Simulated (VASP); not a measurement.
# MgCd3Se4 (P-4m2) in VASP: further runs

MgCd3Se4 is run at these levels: PBE; tasks: single point, relaxation of shape and atoms at fixed volume.

Everything below comes from runs of VASP 6.6.1. Logs are shortened: lines on timing, memory, paths and dates and some standing lists are left out, and cuts for length are marked.

## 1. The cell of the first run

The structure is tetragonal, space group P-4m2 (No. 115). The conventional cell has a = 4.149 Å, b = 4.149 Å, c = 11.735 Å, α = 90.00°, β = 90.00°, γ = 90.00°. Mg (site symmetry -4m2) has 4 Se at 2.54 Å within 3.4 Å. Within 3.4 Å of Cd (site symmetry 2mm) lie 4 Se at 2.54 Å. Within 3.4 Å of Cd (site symmetry -4m2) lie 4 Se at 2.54 Å. Se (site symmetry 2mm) has 4 Cd at 2.54 Å within 3.4 Å. Se (site symmetry 2mm) has 2 Mg at 2.54 Å and 2 Cd at 2.54 Å within 3.4 Å.

## 2. Single point, PBE

The input, INCAR:

```
SYSTEM = MgCd3Se4
PREC = Accurate ; ENCUT = 520
EDIFF = 1E-7 ; ISMEAR = 0
SIGMA = 0.1 ; LREAL = .False.
LASPH = .True. ; NELM = 80
ALGO = Normal ; ISIF = 2
LWAVE = .False. ; LCHARG = .True.
GGA = PE ; LELF = .True.
LVHAR = .True. ; NBANDS = 41
```

The input, KPOINTS:

```
regular mesh
0
Gamma
  4 4 2
  0 0 0
```

The input, POSCAR:

```
MgCd3Se4
1.0
    4.1490593600      0.0000000000      0.0000000000
    0.0000000000      4.1490593600      0.0000000000
    0.0000000000      0.0000000000     11.7353120400
Mg Cd Se
1 3 4
Direct
    0.5000000000      0.5000000000      0.5000000000
    0.0000000000      0.0000000000      0.7500000000
    0.5000000000      0.5000000000      0.0000000000
    0.0000000000      0.0000000000      0.2500000000
    0.5000000000      0.0000000000      0.1250000000
    0.0000000000      0.5000000000      0.3750000000
    0.5000000000      0.0000000000      0.6250000000
    0.0000000000      0.5000000000      0.8750000000
```

Potentials or basis: VASP PAW PBE potentials, release 64 (Mg, Cd, Se).

The run is started by

```sh
> cat potpaw_PBE.64/Mg/POTCAR potpaw_PBE.64/Cd/POTCAR potpaw_PBE.64/Se/POTCAR > POTCAR
> mpirun -np 1 vasp_std > vasp.out
```

OUTCAR:

```text
SYSTEM = MgCd3Se4
   PREC = Accurate
   ENCUT = 520
   EDIFF = 1E-7
   ISMEAR = 0
   LREAL = .False.
   LASPH = .True.
   NELM = 80
   ISIF = 2
   GGA = PE

 ion  position               nearest neighbor table
   1  0.500  0.500  0.500-   6 2.54   7 2.54   7 2.54   6 2.54
   2  0.000  0.000  0.750-   7 2.54   8 2.54   8 2.54   7 2.54
   3  0.500  0.500  0.000-   5 2.54   8 2.54   5 2.54   8 2.54
   4  0.000  0.000  0.250-   5 2.54   6 2.54   6 2.54   5 2.54
   5  0.500  0.000  0.125-   3 2.54   4 2.54   3 2.54   4 2.54
   6  0.000  0.500  0.375-   1 2.54   4 2.54   4 2.54   1 2.54
   7  0.500  0.000  0.625-   1 2.54   2 2.54   1 2.54   2 2.54
   8  0.000  0.500  0.875-   2 2.54   3 2.54   2 2.54   3 2.54

  LATTYP: Found a simple tetragonal cell.
 ALAT       =     4.1490593600
 C/A-ratio  =     2.8284271257

  Lattice vectors:

 A1 = (   4.1490593600,   0.0000000000,   0.0000000000)
 A2 = (   0.0000000000,   4.1490593600,   0.0000000000)
 A3 = (   0.0000000000,   0.0000000000,  11.7353120400)

Analysis of symmetry for initial positions (statically):
=====================================================================
 Subroutine PRICEL returns:
 Original cell was already a primitive cell.

 Routine SETGRP: Setting up the symmetry group for a
 simple tetragonal supercell.

 Subroutine GETGRP returns: Found  8 space group operations
 (whereof  8 operations were pure point group operations)
 out of a pool of 16 trial point group operations.

The static configuration has the point symmetry D_2d.

Analysis of symmetry for dynamics (positions and initial velocities):
=====================================================================
 Subroutine PRICEL returns:
 Original cell was already a primitive cell.

 Routine SETGRP: Setting up the symmetry group for a
 simple tetragonal supercell.

 Subroutine GETGRP returns: Found  8 space group operations
 (whereof  8 operations were pure point group operations)
 out of a pool of 16 trial point group operations.

The dynamic configuration has the point symmetry D_2d.

 Subroutine INISYM returns: Found  8 space group operations
 (whereof  8 operations are pure point group operations),
 and found     1 'primitive' translations

----------------------------------------------------------------------------------------

                                     Primitive cell

  volume of cell :     202.0198

  direct lattice vectors                    reciprocal lattice vectors
     4.149059360  0.000000000  0.000000000     0.241018485  0.000000000  0.000000000
     0.000000000  4.149059360  0.000000000     0.000000000  0.241018485  0.000000000
     0.000000000  0.000000000 11.735312040     0.000000000  0.000000000  0.085212902

  length of vectors
     4.149059360  4.149059360 11.735312040     0.241018485  0.241018485  0.085212902

  position of ions in fractional coordinates (direct lattice)
     0.500000000  0.500000000  0.500000000
     0.000000000  0.000000000  0.750000000
     0.500000000  0.500000000  0.000000000
     0.000000000  0.000000000  0.250000000
     0.500000000  0.000000000  0.125000000
     0.000000000  0.500000000  0.375000000
     0.500000000  0.000000000  0.625000000
     0.000000000  0.500000000  0.875000000

  ion indices of the primitive-cell ions
   primitive index   ion index
                 1           1
                 2           2
                 3           3
                 4           4
                 5           5
                 6           6
                 7           7
                 8           8

----------------------------------------------------------------------------------------

 KPOINTS: regular mesh

Automatic generation of k-mesh.
 Grid dimensions read from file:
 generate k-points for:    4    4    2

 Generating k-lattice:

  Cartesian coordinates                     Fractional coordinates (reciprocal lattice)
     0.060254621  0.000000000  0.000000000     0.250000000  0.000000000  0.000000000
     0.000000000  0.060254621  0.000000000     0.000000000  0.250000000  0.000000000
     0.000000000  0.000000000  0.042606451     0.000000000  0.000000000  0.500000000

  Length of vectors
     0.060254621  0.060254621  0.042606451

  Shift w.r.t. Gamma in fractional coordinates (k-lattice)
     0.000000000  0.000000000  0.000000000

 Subroutine IBZKPT returns following result:
 ===========================================

 Found     12 irreducible k-points:

 Following reciprocal coordinates:
            Coordinates               Weight
  0.000000  0.000000  0.000000      1.000000
  0.250000  0.000000  0.000000      4.000000
  0.500000  0.000000  0.000000      2.000000
  0.250000  0.250000  0.000000      4.000000
  0.500000  0.250000  0.000000      4.000000
  0.500000  0.500000  0.000000      1.000000
  0.000000  0.000000  0.500000      1.000000
  0.250000  0.000000  0.500000      4.000000
  0.500000  0.000000  0.500000      2.000000
  0.250000  0.250000  0.500000      4.000000
  0.500000  0.250000  0.500000      4.000000
  0.500000  0.500000  0.500000      1.000000
   k-points           NKPTS =     12   k-points in BZ     NKDIM =     12   number of bands    NBANDS=     41
   number of dos      NEDOS =    301   number of ions     NIONS =      8
   total plane-waves  NPLWV =  92160
   dimension x,y,z NGX =    32 NGY =   32 NGZ =   90
   dimension x,y,z NGXF=    64 NGYF=   64 NGZF=  180
   ions per type =               1   3   4
   NGX,Y,Z   is equivalent  to a cutoff of  12.82, 12.82, 12.75 a.u.
   NGXF,Y,Z  is equivalent  to a cutoff of  25.64, 25.64, 25.50 a.u.
 SYSTEM =  MgCd3Se4
   PREC   = accura    normal or accurate (medium, high low for compatibility)
   ISTART =      0    job   : 0-new  1-cont  2-samecut
   ICHARG =      2    charge: 1-file 2-atom 10-const
   ISPIN  =      1    spin polarized calculation?
   LNONCOLLINEAR =      F non collinear calculations
   LSORBIT =      F    spin-orbit coupling
   LASPH  =      T    aspherical Exc in radial PAW
   ENCUT  =  520.0 eV  38.22 Ry    6.18 a.u.   7.71  7.71 21.82*2*pi/ulx,y,z
   NELM   =     80;   NELMIN=  2; NELMDL= -5     # of ELM steps
   EDIFF  = 0.1E-06   stopping-criterion for ELM
   LREAL  =      F    real-space projection
   EDIFFG = 0.1E-05   stopping-criterion for IOM
   NSW    =      0    number of steps for IOM
   IBRION =     -1    ionic relax: 0-MD 1-quasi-New 2-CG
   NFREE  =      0    steps in history (QN), initial steepest desc. (CG)
   ISIF   =      2    stress and relaxation
   ISYM   =      2    0-nonsym 1-usesym 2-fastsym
   POTIM  = 0.5000    time-step for ionic-motion
   TEBEG  =    0.0;   TEEND  =   0.0 temperature during run
   PSTRESS=    0.0 pullay stress
   NELECT =      62.0000    total number of electrons
   NUPDOWN=      -1.0000    fix difference up-down
   EMIN   =  10.00;   EMAX   =-10.00  energy-range for DOS
   EFERMI =   0.00;   METHOD = LEGACY
   ISMEAR =     0;   SIGMA  =   0.10  broadening in eV -4-tet -1-fermi 0-gaus
   EFERMI_NEDOS =   21; number of points for ismear=-14 and -15
   IALGO  =     38    algorithm
   IMIX   =      4    mixing-type and parameters
     AMIX     =   0.40;   BMIX     =  1.00
     AMIX_MAG =   1.60;   BMIX_MAG =  1.00
  volume/ion in A,a.u.               =      25.25       170.41
  Fermi-wavevector in a.u.,A,eV,Ry     =   1.104267  2.086762 16.591020  1.219406
  Thomas-Fermi vector in A             =   2.240737
   LORBIT       =      0    0 simple, 1 ext, 2 COOP (PROOUT), +10 PAW based schemes
   GGA     = PE    functional components
   LHFCALC =     F    Hartree Fock is set to
   AEXX    =    0.0000 exact exchange contribution
   IVDW    =     0    specifies the selected vdW correction
   LEPSILON=     F    determine dielectric tensor
   LRPA    =     F    only Hartree local field effects (RPA)
 non-spin polarized calculation
 Gauss-broadening in eV      SIGMA  =   0.10
  energy-cutoff  :      520.00
  volume of cell :      202.02
 maximum number of plane-waves:      5480
 NGX is ok and might be reduce to    32

 number of electron      62.0000019 magnetization

 Free energy of the ion-electron system (eV)
  ---------------------------------------------------
  ext. energy  EPLUGINS =         0.00000000
  ---------------------------------------------------
  free energy    TOTEN  =       -23.08357887 eV

  energy without entropy =      -23.08357887  energy(sigma->0) =      -23.08357887

 E-fermi :   2.1641     XC(G=0):  -9.1201

 val. band max:        1.6905874609   @ k =   0.0000   0.0000   0.0000
 cond. band min:       2.9368554589   @ k =   0.0000   0.0000   0.0000
 fundamental gap:      1.2462679980
 Fermi energy:         2.1641017359

 k-point     1 :       0.0000    0.0000    0.0000
  band No.  band energies     occupation
      1     -11.3009      2.00000
      2     -10.9840      2.00000
      3     -10.8733      2.00000
      4     -10.5215      2.00000
      5      -6.4574      2.00000
      6      -6.4574      2.00000
[... 33 lines left out ...]
     40       7.8657      0.00000
     41       7.8779      0.00000

 k-point     2 :       0.2500    0.0000    0.0000
  band No.  band energies     occupation
      1     -11.1426      2.00000
      2     -10.9164      2.00000
      3     -10.7686      2.00000
      4     -10.5132      2.00000
      5      -6.4242      2.00000
      6      -6.4066      2.00000
[... 33 lines left out ...]
     40       8.2521      0.00000
     41       8.3999      0.00000

 k-point     3 :       0.5000    0.0000    0.0000
  band No.  band energies     occupation
      1     -10.9099      2.00000
      2     -10.9097      2.00000
      3     -10.5956      2.00000
      4     -10.5753      2.00000
      5      -6.3674      2.00000
      6      -6.3668      2.00000
[... 347 lines left out ...]
      2     -10.8345      2.00000
      3     -10.5056      2.00000
      4     -10.4932      2.00000
      5      -6.3209      2.00000
      6      -6.3064      2.00000
[... 33 lines left out ...]
     40       8.8506      0.00000
     41       8.8674      0.00000

 k-point    12 :       0.5000    0.5000    0.5000
  band No.  band energies     occupation
      1     -10.7586      2.00000
      2     -10.7586      2.00000
      3     -10.4105      2.00000
      4     -10.4105      2.00000
      5      -6.2754      2.00000
      6      -6.2422      2.00000
[... 33 lines left out ...]
     40      10.3853      0.00000
     41      10.5087      0.00000

------------------------ aborting loop because EDIFF is reached ----------------------------------------

  FORCE on cell =-STRESS in cart. coord.  units (eV):
  Direction    XX          YY          ZZ          XY          YZ          ZX
  --------------------------------------------------------------------------------------
  -------------------------------------------------------------------------------------
  Total       11.8499286     11.8499286     11.4534515      0.0000000      0.0000000      0.0000000
  in kB       93.9793371     93.9793371     90.8349592      0.0000000      0.0000000      0.0000000
  external PRESSURE =      92.9312112 kB  Pullay stress =       0.0000000 kB

 VOLUME and BASIS-vectors are now :
 -----------------------------------------------------------------------------
  energy-cutoff  :      520.00
  volume of cell :      202.02
      direct lattice vectors                 reciprocal lattice vectors
     4.149059360  0.000000000  0.000000000     0.241018485  0.000000000  0.000000000
     0.000000000  4.149059360  0.000000000     0.000000000  0.241018485  0.000000000
     0.000000000  0.000000000 11.735312040     0.000000000  0.000000000  0.085212902

 POSITION                                       TOTAL-FORCE (eV/Angst)
 -----------------------------------------------------------------------------------
      2.07453      2.07453      5.86766         0.000000      0.000000      0.000000
      0.00000      0.00000      8.80148         0.000000      0.000000     -0.014601
      2.07453      2.07453      0.00000         0.000000     -0.000000      0.000000
      0.00000      0.00000      2.93383         0.000000      0.000000      0.014601
      2.07453      0.00000      1.46691        -0.000000      0.000000     -0.006610
      0.00000      2.07453      4.40074         0.000000      0.000000      0.865454
      2.07453      0.00000      7.33457         0.000000      0.000000     -0.865454
      0.00000      2.07453     10.26840         0.000000      0.000000      0.006610
 -----------------------------------------------------------------------------------
    total drift:                                0.000000     -0.000000     -0.000000

  FREE ENERGIE OF THE ION-ELECTRON SYSTEM (eV)
  ---------------------------------------------------
  free  energy   TOTEN  =       -23.0835788717 eV

  energy  without entropy=      -23.0835788717  energy(sigma->0) =      -23.08357887
```

Wall time 87 s (1 thread of Intel Xeon Platinum 8375C at 2.90GHz (Ice Lake), shared host); peak memory 0.33 GiB.

What came out:

- Free energy: -23.0836 eV
- Pressure: 9.3 GPa
- Largest force: 0.865 eV/Å
- Band gap on the k mesh: 1.25 eV

Forces on the atoms (eV/Å):
```
Mg   0.000  0.000  0.000
Cd   0.000  0.000 -0.015
Cd   0.000  0.000  0.000
Cd   0.000  0.000  0.015
Se   0.000  0.000 -0.007
Se   0.000  0.000  0.865
Se   0.000  0.000 -0.865
Se   0.000  0.000  0.007
```

Levels at points of the mesh, in eV from the valence-band top:
```csv
k point,band 29,band 30,band 31,band 32,band 33,band 34
"(0.00, 0.00, 0.00)",-0.05,0.00,0.00,1.25,2.99,3.76
"(0.50, 0.00, 0.00)",-0.76,-0.74,-0.73,2.69,3.05,4.25
"(0.50, 0.50, 0.00)",-2.04,-2.04,-2.03,2.96,2.96,3.72
"(0.00, 0.00, 0.50)",-0.60,-0.19,-0.19,2.34,2.69,3.25
"(0.50, 0.00, 0.50)",-0.81,-0.74,-0.74,3.42,3.44,3.48
"(0.50, 0.50, 0.50)",-2.23,-2.20,-2.20,3.60,3.60,3.95
```

Caveat: the cell stands under pressure.

## 3. Single point, PBE

This run uses another cell than the first one, of 29.06 Å³/atom.

The input, INCAR:

```
SYSTEM = MgCd3Se4
PREC = Accurate
ENCUT = 520
EDIFF = 1E-6
ISMEAR = 0
SIGMA = 0.1
LREAL = .FALSE.
LASPH = .TRUE.
NELM = 80
ALGO = Normal
ISIF = 2
LWAVE = .FALSE.
LCHARG = .FALSE.
GGA = PE
NBANDS = 41
```

The input, KPOINTS:

```
Automatic mesh
0
G
  4 4 2
  0 0 0
```

The input, POSCAR:

```
MgCd3Se4
1.0
    4.3622803149      0.0000000000      0.0000000000
    0.0000000000      4.3622803149      0.0000000000
    0.0000000000      0.0000000000     12.2187368916
Mg Cd Se
1 3 4
Direct
    0.5000000000      0.5000000000      0.5000000000
    0.0000000000      0.0000000000      0.7451137147
    0.5000000000      0.5000000000      0.0000000000
    0.0000000000      0.0000000000      0.2548862853
    0.5000000000      0.0000000000      0.1273972459
    0.0000000000      0.5000000000      0.3830906068
    0.5000000000      0.0000000000      0.6169093932
    0.0000000000      0.5000000000      0.8726027541
```

Potentials or basis: VASP PAW PBE potentials, release 64 (Mg, Cd, Se).

The run is started by

```sh
> cat potpaw_PBE.64/Mg/POTCAR potpaw_PBE.64/Cd/POTCAR potpaw_PBE.64/Se/POTCAR > POTCAR
> mpirun -np 1 vasp_std > vasp.out
```

Wall time 88 s (1 thread of Intel Xeon Platinum 8375C at 2.90GHz (Ice Lake), shared host); peak memory 0.35 GiB.

The run converged. Its results:

| Item | Value |
| --- | --- |
| Free energy | -23.9517 eV |
| Pressure | 0.1 GPa |
| Largest force | 0.041 eV/Å |
| Band gap on the k mesh | 0.91 eV |

Forces on the atoms (eV/Å):
```
Mg   0.000  0.000  0.000
Cd   0.000  0.000 -0.009
Cd   0.000  0.000  0.000
Cd   0.000  0.000  0.009
Se   0.000  0.000  0.003
Se   0.000  0.000  0.041
Se   0.000  0.000 -0.041
Se   0.000  0.000 -0.003
```

Levels at points of the mesh, in eV from the valence-band top:
```csv
k point,band 29,band 30,band 31,band 32,band 33,band 34
"(0.00, 0.00, 0.00)",-0.04,0.00,0.00,0.91,3.21,3.49
"(0.50, 0.00, 0.00)",-0.55,-0.54,-0.54,2.45,2.80,3.80
"(0.50, 0.50, 0.00)",-1.54,-1.54,-1.51,3.25,3.25,3.57
"(0.00, 0.00, 0.50)",-0.43,-0.17,-0.17,1.93,2.31,3.55
"(0.50, 0.00, 0.50)",-0.62,-0.54,-0.54,3.06,3.06,3.14
"(0.50, 0.50, 0.50)",-1.69,-1.68,-1.68,3.86,3.86,4.02
```

(Continued in part 2 of 3.)
